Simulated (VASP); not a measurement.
# BiP (P6_3mc) in VASP: notebook

The runs below take BiP through single point, relaxation of cell and atoms, with PBE.

All numbers are computed with VASP 6.6.1; they aren't measurements. Logs are shortened: lines on timing, memory, paths and dates and some standing lists are left out, and cuts for length are marked.

### 1 The cell of the first run

Symmetry: P6_3mc, No. 186, hexagonal system. The conventional cell has a = 3.602 Å, b = 3.602 Å, c = 5.927 Å, α = 90.00°, β = 90.00°, γ = 120.00°. Bi (site symmetry 3m) has 4 P at 2.21 Å within 2.9 Å. P (site symmetry 3m) has 4 Bi at 2.21 Å within 2.9 Å.

### 2 Single point, PBE

INCAR

```
SYSTEM = BiP
ALGO     = Normal         ! electronic algorithm
EDIFF    = 1E-6           ! SCF threshold, eV
ENCUT    = 520            ! plane-wave cutoff, eV
GGA      = PE             ! functional
ISIF     = 2              ! what is computed and relaxed
ISMEAR   = 0              ! smearing method
LASPH    = .TRUE.         ! aspherical terms in the spheres
LCHARG   = .FALSE.        ! write CHGCAR
LREAL    = .FALSE.        ! projectors in reciprocal space
LWAVE    = .FALSE.        ! write WAVECAR
NBANDS   = 28             ! bands
NELM     = 80             ! most SCF steps
PREC     = Accurate       ! precision mode
SIGMA    = 0.1            ! smearing width, eV
```

KPOINTS

```
k-points
0
G
  6 6 4
  0 0 0
```

POSCAR

```
BiP
1.0
    3.6020850600      0.0000000000      0.0000000000
   -1.8010425300      3.1194971700      0.0000000000
    0.0000000000      0.0000000000      5.9265603300
Bi P
2 2
Direct
    0.3333333300      0.6666666700      0.3731349300
    0.6666666700      0.3333333300      0.8731349300
    0.3333333300      0.6666666700      0.0000000000
    0.6666666700      0.3333333300      0.5000000000
```

Potentials or basis: VASP PAW PBE potentials, release 64 (Bi_d, P).

On the command line:

```
$ cat potpaw_PBE.64/Bi_d/POTCAR potpaw_PBE.64/P/POTCAR > POTCAR
$ mpirun -np 1 vasp_std > vasp.out
```

OUTCAR:

```text
SYSTEM = BiP
   EDIFF = 1E-6
   ENCUT = 520
   GGA = PE
   ISIF = 2
   ISMEAR = 0
   LASPH = .TRUE.
   LREAL = .FALSE.
   NELM = 80
   PREC = Accurate

 ion  position               nearest neighbor table
   1  0.333  0.667  0.373-   4 2.21   4 2.21   3 2.21   4 2.21   2 3.62   2 3.62   2 3.62   2 3.62
                             2 3.62   2 3.62
   2  0.667  0.333  0.873-   3 2.21   3 2.21   4 2.21   3 2.21   1 3.62   1 3.62   1 3.62   1 3.62
                             1 3.62   1 3.62
   3  0.333  0.667  0.000-   2 2.21   2 2.21   1 2.21   2 2.21
   4  0.667  0.333  0.500-   1 2.21   1 2.21   2 2.21   1 2.21

  LATTYP: Found a hexagonal cell.
 ALAT       =     3.6020850600
 C/A-ratio  =     1.6453138200

  Lattice vectors:

 A1 = (   3.6020850600,   0.0000000000,   0.0000000000)
 A2 = (  -1.8010425300,   3.1194971700,   0.0000000000)
 A3 = (   0.0000000000,   0.0000000000,   5.9265603300)

Analysis of symmetry for initial positions (statically):
=====================================================================
 Subroutine PRICEL returns:
 Original cell was already a primitive cell.

 Routine SETGRP: Setting up the symmetry group for a
 hexagonal supercell.

 Subroutine GETGRP returns: Found 12 space group operations
 (whereof  6 operations were pure point group operations)
 out of a pool of 24 trial point group operations.

The static configuration has the point symmetry C_3v.
 The point group associated with its full space group is C_6v.

Analysis of symmetry for dynamics (positions and initial velocities):
=====================================================================
 Subroutine PRICEL returns:
 Original cell was already a primitive cell.

 Routine SETGRP: Setting up the symmetry group for a
 hexagonal supercell.

 Subroutine GETGRP returns: Found 12 space group operations
 (whereof  6 operations were pure point group operations)
 out of a pool of 24 trial point group operations.

The dynamic configuration has the point symmetry C_3v.
 The point group associated with its full space group is C_6v.

 Subroutine INISYM returns: Found 12 space group operations
 (whereof  6 operations are pure point group operations),
 and found     1 'primitive' translations

----------------------------------------------------------------------------------------

                                     Primitive cell
[... 89 lines left out ...]
   ENCUT  =  520.0 eV  38.22 Ry    6.18 a.u.   6.70  6.70 11.02*2*pi/ulx,y,z
   NELM   =     80;   NELMIN=  2; NELMDL= -5     # of ELM steps
   EDIFF  = 0.1E-05   stopping-criterion for ELM
   LREAL  =      F    real-space projection
   EDIFFG = 0.1E-04   stopping-criterion for IOM
   NSW    =      0    number of steps for IOM
   IBRION =     -1    ionic relax: 0-MD 1-quasi-New 2-CG
   NFREE  =      0    steps in history (QN), initial steepest desc. (CG)
   ISIF   =      2    stress and relaxation
   ISYM   =      2    0-nonsym 1-usesym 2-fastsym
   POTIM  = 0.5000    time-step for ionic-motion
   TEBEG  =    0.0;   TEEND  =   0.0 temperature during run
   PSTRESS=    0.0 pullay stress
   NELECT =      40.0000    total number of electrons
   NUPDOWN=      -1.0000    fix difference up-down
   EMIN   =  10.00;   EMAX   =-10.00  energy-range for DOS
   EFERMI =   0.00;   METHOD = LEGACY
   ISMEAR =     0;   SIGMA  =   0.10  broadening in eV -4-tet -1-fermi 0-gaus
   EFERMI_NEDOS =   21; number of points for ismear=-14 and -15
   IALGO  =     38    algorithm
   IMIX   =      4    mixing-type and parameters
     AMIX     =   0.40;   BMIX     =  1.00
     AMIX_MAG =   1.60;   BMIX_MAG =  1.00
  volume/ion in A,a.u.               =      16.65       112.35
  Fermi-wavevector in a.u.,A,eV,Ry     =   1.381278  2.610237 25.958946  1.907929
  Thomas-Fermi vector in A             =   2.506077
   LORBIT       =      0    0 simple, 1 ext, 2 COOP (PROOUT), +10 PAW based schemes
   GGA     = PE    functional components
   LHFCALC =     F    Hartree Fock is set to
   AEXX    =    0.0000 exact exchange contribution
   IVDW    =     0    specifies the selected vdW correction
   LEPSILON=     F    determine dielectric tensor
   LRPA    =     F    only Hartree local field effects (RPA)
 non-spin polarized calculation
 Gauss-broadening in eV      SIGMA  =   0.10
  energy-cutoff  :      520.00
  volume of cell :       66.59
 maximum number of plane-waves:      1834
 NGX is ok and might be reduce to    28

 number of electron      40.0000000 magnetization

 Free energy of the ion-electron system (eV)
  ---------------------------------------------------
  ext. energy  EPLUGINS =         0.00000000
  ---------------------------------------------------
  free energy    TOTEN  =        -2.06651761 eV

  energy without entropy =       -2.05257724  energy(sigma->0) =       -2.05954743

 E-fermi :  14.0453     XC(G=0): -11.9387

 val. band max:       13.9988577461   @ k =   0.1667   0.1667   0.2500
 cond. band min:      14.0698018579   @ k =   0.3333   0.0000   0.2500
 fundamental gap:      0.0709441118
 Fermi energy:        14.0453138208

 k-point     1 :       0.0000    0.0000    0.0000
  band No.  band energies     occupation
      1     -11.2059      2.00000
      2     -11.1316      2.00000
      3     -11.0946      2.00000
      4     -11.0946      2.00000
      5     -11.0509      2.00000
      6     -11.0509      2.00000
[... 640 lines left out ...]
     27      19.7944      0.00000
     28      19.7944      0.00000

------------------------ aborting loop because EDIFF is reached ----------------------------------------

  FORCE on cell =-STRESS in cart. coord.  units (eV):
  Direction    XX          YY          ZZ          XY          YZ          ZX
  --------------------------------------------------------------------------------------
  -------------------------------------------------------------------------------------
  Total       52.6696840     52.6696840     50.6233068     -0.0000000      0.0000000      0.0000000
  in kB     1267.1558277   1267.1558289   1217.9229748     -0.0000000      0.0000000      0.0000000
  external PRESSURE =    1250.7448771 kB  Pullay stress =       0.0000000 kB

 VOLUME and BASIS-vectors are now :
 -----------------------------------------------------------------------------
  energy-cutoff  :      520.00
  volume of cell :       66.59
      direct lattice vectors                 reciprocal lattice vectors
     3.602085060  0.000000000  0.000000000     0.277616987  0.160282242  0.000000000
    -1.801042530  3.119497170  0.000000000     0.000000000  0.320564484  0.000000000
     0.000000000  0.000000000  5.926560330     0.000000000  0.000000000  0.168731936

 POSITION                                       TOTAL-FORCE (eV/Angst)
 -----------------------------------------------------------------------------------
     -0.00000      2.07966      2.21141         0.000000     -0.000000     -0.404902
      1.80104      1.03983      5.17469        -0.000000      0.000000     -0.404902
     -0.00000      2.07966      0.00000         0.000000     -0.000000      0.404902
      1.80104      1.03983      2.96328        -0.000000     -0.000000      0.404902
 -----------------------------------------------------------------------------------
    total drift:                                0.000002     -0.000001     -0.000645

  FREE ENERGIE OF THE ION-ELECTRON SYSTEM (eV)
  ---------------------------------------------------
  free  energy   TOTEN  =        -2.0665176134 eV

  energy  without entropy=       -2.0525772375  energy(sigma->0) =       -2.05954743
```

Run time: 17 s. Hardware: 1 thread of Intel Xeon 6975P-C (Granite Rapids), shared host; peak memory 0.19 GiB.

Results:

* Free energy: -2.0665 eV
* Pressure: 125.1 GPa
* Largest force: 0.405 eV/Å
* Band gap on the k mesh: zero (bands 20 and 21 overlap by 2.19 eV)

Forces in eV/Å, atoms in the order of the input:
```
Bi   0.000  0.000 -0.405
Bi   0.000  0.000 -0.405
P    0.000  0.000  0.405
P    0.000  0.000  0.405
```

Levels at points of the mesh, in eV from the Fermi level:
```tsv
k point	band 16	band 17	band 18	band 19	band 20	band 21	band 22	band 23	band 24	band 25
(0.00, 0.00, 0.00)	-3.19	-2.85	-2.85	-2.54	-1.49	-0.25	-0.25	0.21	2.35	2.35
(0.50, 0.00, 0.00)	-7.44	-6.95	-5.10	-2.31	-0.70	0.80	1.41	2.83	3.25	5.63
(0.00, 0.00, 0.50)	-4.24	-4.24	-4.24	-1.73	-1.73	1.01	1.01	1.01	1.01	3.36
(0.50, 0.00, 0.50)	-6.54	-6.47	-6.47	-2.06	-2.06	-0.55	-0.55	3.95	3.95	5.34
```

Caveat: the cell stands under pressure; spin-orbit coupling is left out, which moves the levels of the heavy elements.

### 3 Single point, PBE

This run uses another cell than the first one, of 31.81 Å³/atom.

INCAR

```
ALGO     = Normal         # electronic algorithm
EDIFF    = 1E-6           # SCF threshold, eV
ENCUT    = 520            # plane-wave cutoff, eV
GGA      = PE             # functional
ISIF     = 2              # what is computed and relaxed
ISMEAR   = 0              # smearing method
LASPH    = T              # aspherical terms in the spheres
LCHARG   = F              # write CHGCAR
LREAL    = F              # projectors in reciprocal space
LWAVE    = F              # write WAVECAR
NBANDS   = 28             # bands
NELM     = 100            # most SCF steps
PREC     = Accurate       # precision mode
SIGMA    = 0.1            # smearing width, eV
```

KPOINTS

```
k-points
0
Gamma
  6 6 4
```

POSCAR

```
BiP
1.0
    4.8949440689      0.0000000000      0.0000000000
   -2.4474720345      4.2391459138      0.0000000000
    0.0000000000      0.0000000000      6.1322861329
Bi P
2 2
Direct
    0.3333333333      0.6666666667      0.4083586703
    0.6666666667      0.3333333333      0.9083586703
    0.3333333333      0.6666666667     -0.0352237403
    0.6666666667      0.3333333333      0.4647762597
```

Potentials or basis: VASP PAW PBE potentials, release 64 (Bi_d, P).

On the command line:

```
$ cat potpaw_PBE.64/Bi_d/POTCAR potpaw_PBE.64/P/POTCAR > POTCAR
$ mpirun -np 1 vasp_std > vasp.out
```

Run time: 25 s. Hardware: 1 thread of Intel Xeon 6975P-C (Granite Rapids), shared host; peak memory 0.26 GiB.

Results (log left out):

| Quantity | Value |
| --- | --- |
| Free energy | -17.7489 eV |
| Pressure | 0.2 GPa |
| Largest force | 0.024 eV/Å |
| Band gap on the k mesh | 0.38 eV (least direct gap 1.07 eV) |

Forces on the atoms (eV/Å):
```
Bi   0.000  0.000 -0.024
Bi   0.000  0.000 -0.024
P    0.000  0.000  0.024
P    0.000  0.000  0.024
```

Stress tensor (GPa, compression positive):
```
0.23 0.00 0.00
0.00 0.23 0.00
0.00 0.00 0.12
```

Levels at points of the mesh, in eV from the valence-band top:
```csv
k point,band 16,band 17,band 18,band 19,band 20,band 21,band 22,band 23,band 24,band 25
"(0.00, 0.00, 0.00)",-3.44,-3.44,-1.70,-1.69,-1.69,0.38,0.38,2.49,2.49,3.44
"(0.50, 0.00, 0.00)",-4.23,-3.28,-2.39,-2.32,-0.55,2.11,2.62,3.51,3.82,4.99
"(0.00, 0.00, 0.50)",-2.71,-2.71,-2.71,-1.96,-1.96,1.23,1.23,1.23,1.23,2.21
"(0.50, 0.00, 0.50)",-3.47,-2.22,-2.22,-1.12,-1.12,0.77,0.77,2.97,2.97,3.77
```

Caveat: spin-orbit coupling is left out, which moves the levels of the heavy elements. A k mesh can miss the band edges.

### 4 Relaxation of cell and atoms, PBE

INCAR

```
ALGO = Normal
EDIFF = 1E-7
EDIFFG = -0.04
ENCUT = 600
GGA = PE
IBRION = 2
ISIF = 3
ISMEAR = 0
LASPH = T
LCHARG = F
LREAL = F
LWAVE = F
NELM = 100
NSW = 90
PREC = Accurate
SIGMA = 0.1
```

KPOINTS is that of step 3.

POSCAR

```
BiP
1.0
    3.6020850600      0.0000000000      0.0000000000
   -1.8010425300      3.1194971700      0.0000000000
    0.0000000000      0.0000000000      5.9265603300
Bi P
2 2
Direct
    0.3333333300      0.6666666700      0.3731349300
    0.6666666700      0.3333333300      0.8731349300
    0.3333333300      0.6666666700      0.0000000000
    0.6666666700      0.3333333300      0.5000000000
```

On the command line:

```
$ cat potpaw_PBE.64/Bi_d/POTCAR potpaw_PBE.64/P/POTCAR > POTCAR
$ mpirun -np 1 vasp_std > vasp.out
```

It took 6 min on 1 thread of Intel Xeon 6975P-C (Granite Rapids), shared host; peak memory 0.21 GiB.

It converged, with:

```
Free energy                           : -17.7123 eV
Relaxed volume                        : 32.04 Å³/atom
Relaxed cell                          : a = 4.894 Å, b = 4.894 Å, c = 6.178 Å, α = 90.00°, β = 90.00°, γ = 120.00°
Space group after relaxing (to 0.1 Å) : P6_3mc (No. 186)
Energy gained by relaxing             : 3911.1 meV/atom
Ionic steps                           : 26
Pressure after relaxing               : 0.0 GPa
Largest force after relaxing          : 0.025 eV/Å
Band gap on the k mesh                : 0.39 eV (least direct gap 1.13 eV)
```

Forces on the atoms (eV/Å):
```
Bi   0.000  0.000  0.025
Bi   0.000  0.000  0.025
P    0.000  0.000 -0.025
P    0.000  0.000 -0.025
```

Stress tensor (GPa, compression positive):
```
-0.08  0.00  0.00
 0.00 -0.08  0.00
 0.00  0.00  0.07
```

Step by step:
```tsv
step	energy change (eV)	largest force (eV/Å)	pressure (GPa)	volume (Å³)
1	0.0000	0.4048	125.15	66.59
2	-9.1959	0.0861	-7.50	286.99
3	-15.3611	0.1401	-2.09	143.72
4	-15.3956	0.1481	-1.15	140.35
5	-15.4090	0.1570	0.06	136.57
6	-15.4063	0.1531	-0.52	138.32
7	-15.4133	0.1121	0.15	136.32
8	-15.4136	0.1027	0.30	135.85
9	-15.4200	0.0691	0.24	136.00
10	-15.4386	0.0198	0.04	136.40
11	-15.4764	0.1490	-0.53	137.05
12	-15.5446	0.2620	-2.07	137.70
13	-15.5459	0.2611	-2.09	137.67
14	-15.5497	0.2582	-2.14	137.58
15	-15.5567	0.2510	-2.24	137.38
16	-15.5677	0.2333	-2.44	136.97
17	-15.5692	0.1884	-2.76	136.02
18	-15.5727	0.2125	-2.57	136.63
19	-15.5813	0.1947	-2.43	136.10
20	-15.6038	0.1386	-2.01	134.50
21	-15.6331	0.0160	-1.09	131.34
22	-15.6169	0.2751	1.16	125.14
23	-15.6396	0.0785	-0.39	129.22
24	-15.6396	0.0860	-0.33	129.04
25	-15.6415	0.0706	-0.25	128.82
26	-15.6444	0.0246	-0.03	128.16
```

Final structure:
```cif
data_structure
_symmetry_space_group_name_H-M 'P 1'
_symmetry_Int_Tables_number 1
_cell_length_a 4.8943
_cell_length_b 4.8943
_cell_length_c 6.1778
_cell_angle_alpha 90.000
_cell_angle_beta 90.000
_cell_angle_gamma 120.000
_cell_volume 128.16
loop_
_atom_site_label
_atom_site_type_symbol
_atom_site_fract_x
_atom_site_fract_y
_atom_site_fract_z
_atom_site_occupancy
Bi1 Bi 0.33333 0.66667 0.40568 1
Bi2 Bi 0.66667 0.33333 0.90568 1
P1 P 0.33333 0.66667 0.96746 1
P2 P 0.66667 0.33333 0.46746 1
```

Levels at points of the mesh, in eV from the valence-band top:
```
           k point  band 16  band 17  band 18  band 19  band 20  band 21  band 22  band 23  band 24
(0.00, 0.00, 0.00)    -3.40    -3.40    -1.70    -1.68    -1.68     0.39     0.39     2.48     2.48
(0.50, 0.00, 0.00)    -4.19    -3.27    -2.38    -2.24    -0.56     2.10     2.52     3.47     3.83
(0.00, 0.00, 0.50)    -2.68    -2.68    -2.68    -1.98    -1.98     1.24     1.24     1.24     1.24
(0.50, 0.00, 0.50)    -3.44    -2.28    -2.28    -1.15    -1.15     0.80     0.80     3.02     3.02
```

Caveat: the volume moved by over 15 % at a fixed basis, so the end points are rough; spin-orbit coupling is left out, which moves the levels of the heavy elements.

### 5 Single point, PBE

This run uses another cell than the first one, of 32.16 Å³/atom.

INCAR

```
PREC = Accurate ; ENCUT = 520
EDIFF = 1E-6 ; ISMEAR = 0
SIGMA = 0.02 ; LREAL = False
LASPH = True ; NELM = 80
ALGO = Normal ; ISIF = 2
LWAVE = False ; LCHARG = False
GGA = PE ; NBANDS = 28
```

KPOINTS

```
Automatic mesh
0
Gamma
  12 12 6
```

POSCAR

```
BiP
1.0
    4.9051190894      0.0000000000      0.0000000000
   -2.4525595447      4.2479577400      0.0000000000
    0.0000000000      0.0000000000      6.1734070291
Bi P
2 2
Direct
    0.3333333333      0.6666666667      0.4057696223
    0.6666666667      0.3333333333      0.9057696223
    0.3333333333      0.6666666667      0.9673653077
    0.6666666667      0.3333333333      0.4673653077
```

On the command line:

```
$ cat potpaw_PBE.64/Bi_d/POTCAR potpaw_PBE.64/P/POTCAR > POTCAR
$ mpirun -np 1 vasp_std > vasp.out
```

Run time: 91 s. Hardware: 1 thread of Intel Xeon 6975P-C (Granite Rapids), shared host; peak memory 0.37 GiB.

Results (log left out):

```yaml
Free_energy: -17.7471 eV
Pressure: 0.0 GPa
Band_gap_on_the_k_mesh: 0.20 eV (least direct gap 1.10 eV)
```

Levels at points of the mesh, in eV from the valence-band top:
```csv
k point,band 16,band 17,band 18,band 19,band 20,band 21,band 22,band 23,band 24,band 25
"(0.00, 0.00, 0.00)",-3.57,-3.57,-1.89,-1.84,-1.84,0.20,0.20,2.30,2.30,3.20
"(0.50, 0.00, 0.00)",-4.36,-3.44,-2.54,-2.42,-0.74,1.89,2.33,3.28,3.66,4.77
"(0.00, 0.00, 0.50)",-2.85,-2.85,-2.85,-2.14,-2.14,1.06,1.06,1.06,1.06,2.02
"(0.50, 0.00, 0.50)",-3.60,-2.44,-2.44,-1.32,-1.32,0.63,0.63,2.81,2.81,3.54
```

Caveat: spin-orbit coupling is left out, which moves the levels of the heavy elements.

### 6 Overview

| task | cell | k mesh | cutoff (eV) | smearing | gap on the mesh (eV) | pressure (GPa) | largest force (eV/Å) |
| --- | --- | --- | --- | --- | --- | --- | --- |
| single point | a = 3.602, b = 3.602, c = 5.927 Å, angles 90.0, 90.0, 120.0°, 4 atoms, atomic positions A | 6 × 6 × 4 | 520 | gaussian 0.1 eV | none | 125.1 | 0.40 |
| single point | a = 4.895, b = 4.895, c = 6.132 Å, angles 90.0, 90.0, 120.0°, 4 atoms, atomic positions B | 6 × 6 × 4 | 520 | gaussian 0.1 eV | 0.38 | 0.2 | 0.02 |
| relaxation of cell and atoms | relaxed from a = 3.602, b = 3.602, c = 5.927 Å, angles 90.0, 90.0, 120.0°, 4 atoms, atomic positions A | 6 × 6 × 4 | 600 | gaussian 0.1 eV | 0.39 | 0.0 | 0.02 |
| single point | a = 4.905, b = 4.905, c = 6.173 Å, angles 90.0, 90.0, 120.0°, 4 atoms, atomic positions C | 12 × 12 × 6 | 520 | gaussian 0.02 eV | 0.20 | 0.0 | - |

Alike in all rows: level PBE; potentials or basis VASP PAW PBE potentials, release 64 (Bi_d, P); no spin polarisation.

Caveats: spin-orbit coupling is left out, which moves the levels of the heavy elements; the cell stands under pressure (at least some runs); the volume moved by over 15 % at a fixed basis, so the end points are rough (at least some runs).

Absolute energies hang on the potentials; compare differences alone.

The gap in the log of VASP goes by the Fermi energy; the results here count the filled bands.